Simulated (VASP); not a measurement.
# CaO (Fm-3m) in VASP: further runs, part 2 of 2

VASP 6.6.1.

**4. Single point, PBE**

The input, INCAR:

```
SYSTEM = CaO
PREC = Accurate ; ENCUT = 520
EDIFF = 1E-6 ; ISMEAR = 0
SIGMA = 0.1 ; LREAL = .False.
LASPH = .True. ; NELM = 100
ALGO = Normal ; ISIF = 2
LWAVE = .False. ; LCHARG = .False.
GGA = PE ; NBANDS = 24
```

The input, KPOINTS:

```
regular mesh
0
Gamma
  6 6 6
  0 0 0
```

The input, POSCAR:

```
CaO
1.0
    0.0000000000      2.4153706272      2.4153706272
    2.4153706272      2.4153706272      0.0000000000
   -2.4153706272      4.8307412544     -2.4153706272
Ca O
2 2
Direct
    0.0000000000      0.0000000000      0.0000000000
    0.5000000000      0.5000000000      0.5000000000
    0.7500000000      0.7500000000      0.7500000000
    0.2500000000      0.2500000000      0.2500000000
```

Potentials or basis: VASP PAW PBE potentials, release 64 (Ca_sv, O).

Launch:

```
$ cat potpaw_PBE.64/Ca_sv/POTCAR potpaw_PBE.64/O/POTCAR > POTCAR
$ mpirun -np 1 vasp_std > vasp.out
```

OUTCAR:

```text
SYSTEM = CaO
   PREC = Accurate
   ENCUT = 520
   EDIFF = 1E-6
   ISMEAR = 0
   LREAL = .False.
   LASPH = .True.
   NELM = 100
   ISIF = 2
   GGA = PE

 ion  position               nearest neighbor table
   1  0.000  0.000  0.000-   3 2.42   3 2.42   3 2.42   4 2.42   4 2.42   4 2.42
   2  0.500  0.500  0.500-   4 2.42   4 2.42   3 2.42   4 2.42   3 2.42   3 2.42
   3  0.750  0.750  0.750-   2 2.42   2 2.42   1 2.42   2 2.42   1 2.42   1 2.42
   4  0.250  0.250  0.250-   1 2.42   1 2.42   1 2.42   2 2.42   2 2.42   2 2.42

  LATTYP: Found a trigonal (rhomboedric) cell.
 ALAT       =     5.9164255763
 COS(alpha) =     0.8333333333

  Lattice vectors:

 A1 = (  -2.4153706272,   2.4153706272,  -4.8307412544)
 A2 = (  -4.8307412544,   2.4153706272,  -2.4153706272)
 A3 = (  -2.4153706272,   4.8307412544,  -2.4153706272)

Analysis of symmetry for initial positions (statically):
=====================================================================
 Subroutine PRICEL returns following result:

  LATTYP: Found a face centered cubic cell.
 ALAT       =     4.8307412544

  Lattice vectors:

 A1 = (   0.0000000000,  -2.4153706272,   2.4153706272)
[... 186 lines left out ...]

 val. band max:        2.2641099772   @ k =   0.0000   0.0000   0.0000
 cond. band min:       5.9039300706   @ k =   0.5000   0.5000   0.0000
 fundamental gap:      3.6398200934
 Fermi energy:         2.8359011608

 k-point     1 :       0.0000    0.0000    0.0000
  band No.  band energies     occupation
      1     -35.4344      2.00000
      2     -35.3382      2.00000
      3     -17.2582      2.00000
      4     -16.2608      2.00000
      5     -16.2608      2.00000
      6     -16.2090      2.00000
[... 637 lines left out ...]
     23      10.9923      0.00000
     24      11.1905      0.00000

 [... further k-points ...]

------------------------ aborting loop because EDIFF is reached ----------------------------------------

  FORCE on cell =-STRESS in cart. coord.  units (eV):
  Direction    XX          YY          ZZ          XY          YZ          ZX
  --------------------------------------------------------------------------------------
  -------------------------------------------------------------------------------------
  Total        0.2000207      0.2000207      0.2000207      0.0002864      0.0002864     -0.0002864
  in kB        5.6855713      5.6855713      5.6855713      0.0081410      0.0081410     -0.0081410
  external PRESSURE =       5.6855713 kB  Pullay stress =       0.0000000 kB

 VOLUME and BASIS-vectors are now :
 -----------------------------------------------------------------------------
  energy-cutoff  :      520.00
  volume of cell :       56.37
      direct lattice vectors                 reciprocal lattice vectors
     0.000000000  2.415370627  2.415370627    -0.103503784  0.103503784  0.310511352
     2.415370627  2.415370627  0.000000000     0.310511352  0.103503784 -0.103503784
    -2.415370627  4.830741254 -2.415370627    -0.103503784  0.103503784 -0.103503784

 POSITION                                       TOTAL-FORCE (eV/Angst)
 -----------------------------------------------------------------------------------
      0.00000      0.00000      0.00000         0.000000     -0.000000      0.000000
      0.00000      4.83074      0.00000         0.000000     -0.000000     -0.000000
      0.00000      7.24611      0.00000        -0.000000      0.000000     -0.000000
      0.00000      2.41537      0.00000         0.000000      0.000000      0.000000
 -----------------------------------------------------------------------------------
    total drift:                                0.000000      0.000000     -0.000000

  FREE ENERGIE OF THE ION-ELECTRON SYSTEM (eV)
  ---------------------------------------------------
  free  energy   TOTEN  =       -25.6105794163 eV

  energy  without entropy=      -25.6105794163  energy(sigma->0) =      -25.61057942
```

OSZICAR:

```text
N       E                     dE             d eps       ncg     rms          rms(c)
DAV:   1     0.318876958458E+03    0.31888E+03   -0.16492E+04  1536   0.136E+03
DAV:   2    -0.544655745037E+01   -0.32432E+03   -0.30635E+03  1776   0.392E+02
DAV:   3    -0.283545903537E+02   -0.22908E+02   -0.22717E+02  2520   0.102E+02
DAV:   4    -0.290227939219E+02   -0.66820E+00   -0.66733E+00  1992   0.149E+01
DAV:   5    -0.290319109681E+02   -0.91170E-02   -0.91167E-02  2216   0.161E+00    0.121E+01
DAV:   6    -0.256303770429E+02    0.34015E+01   -0.17116E+01  2128   0.275E+01    0.495E+00
DAV:   7    -0.256142998804E+02    0.16077E-01   -0.18921E+00  2032   0.897E+00    0.262E+00
DAV:   8    -0.256214083896E+02   -0.71085E-02   -0.26711E-01  1656   0.369E+00    0.857E-01
DAV:   9    -0.256089368570E+02    0.12472E-01   -0.87055E-02  2480   0.171E+00    0.175E-01
DAV:  10    -0.256106787593E+02   -0.17419E-02   -0.81578E-03  1856   0.608E-01    0.835E-02
DAV:  11    -0.256106313201E+02    0.47439E-04   -0.20858E-03  1992   0.265E-01    0.570E-02
DAV:  12    -0.256105787289E+02    0.52591E-04   -0.33444E-04  1864   0.120E-01    0.369E-03
DAV:  13    -0.256105794391E+02   -0.71016E-06   -0.12556E-05  1960   0.263E-02    0.254E-03
DAV:  14    -0.256105794163E+02    0.22796E-07   -0.30488E-07  1280   0.360E-03
   1 F= -.25610579E+02 E0= -.25610579E+02  d E =-.495057E-17
```

stdout:

```text
POSCAR found type information on POSCAR CaO
 POSCAR found :  2 types and       4 ions
 scaLAPACK will be used
 LDA part: xc-table for (Slater+PW92), standard interpolation
 POSCAR, INCAR and KPOINTS ok, starting setup
 FFT: planning ... GRIDC
 FFT: planning ... GRID_SOFT
 FFT: planning ... GRID
 WAVECAR not read
 entering main loop
```

Wall time 21 s (1 thread of Intel Xeon 6975P-C (Granite Rapids), shared host); peak memory 0.19 GiB.

Results:

| Quantity | Value |
| --- | --- |
| Free energy | -25.6106 eV |
| Pressure | 0.6 GPa |
| Band gap on the k mesh | 3.64 eV |

Levels at points of the mesh, in eV from the valence-band top:
```tsv
k point	band 13	band 14	band 15	band 16	band 17	band 18	band 19	band 20
(0.00, 0.00, 0.00)	-1.17	0.00	0.00	0.00	4.59	6.19	6.19	6.19
(0.50, 0.00, 0.00)	-1.07	-1.07	-0.79	-0.79	5.32	5.32	7.76	7.76
(0.50, 0.50, 0.00)	-1.17	-1.17	-0.38	-0.38	3.64	6.98	7.93	8.27
(0.00, 0.00, 0.50)	-0.64	-0.64	-0.64	-0.64	6.21	6.21	6.73	6.73
```

**5. Overview**

```csv
task,cell,k mesh,cutoff (eV),smearing,gap on the mesh (eV),pressure (GPa)
single point,"a = 3.416 Å, angles 60.0°, 2 atoms, atomic positions A",8 × 8 × 8,520,gaussian 0.02 eV,3.64,0.5
relaxation of cell and atoms,"relaxed from a = 3.416 Å, angles 60.0°, 2 atoms, atomic positions A",8 × 8 × 8,600,gaussian 0.02 eV,3.64,0.0
single point,"a = 3.416, b = 3.416, c = 5.916 Å, angles 73.2, 73.2, 60.0°, 4 atoms, atomic positions B",6 × 6 × 6,520,gaussian 0.1 eV,3.64,0.6
```

Alike in all rows: level PBE; potentials or basis VASP PAW PBE potentials, release 64 (Ca_sv, O); no spin polarisation.

Absolute energies hang on the potentials; compare differences alone.
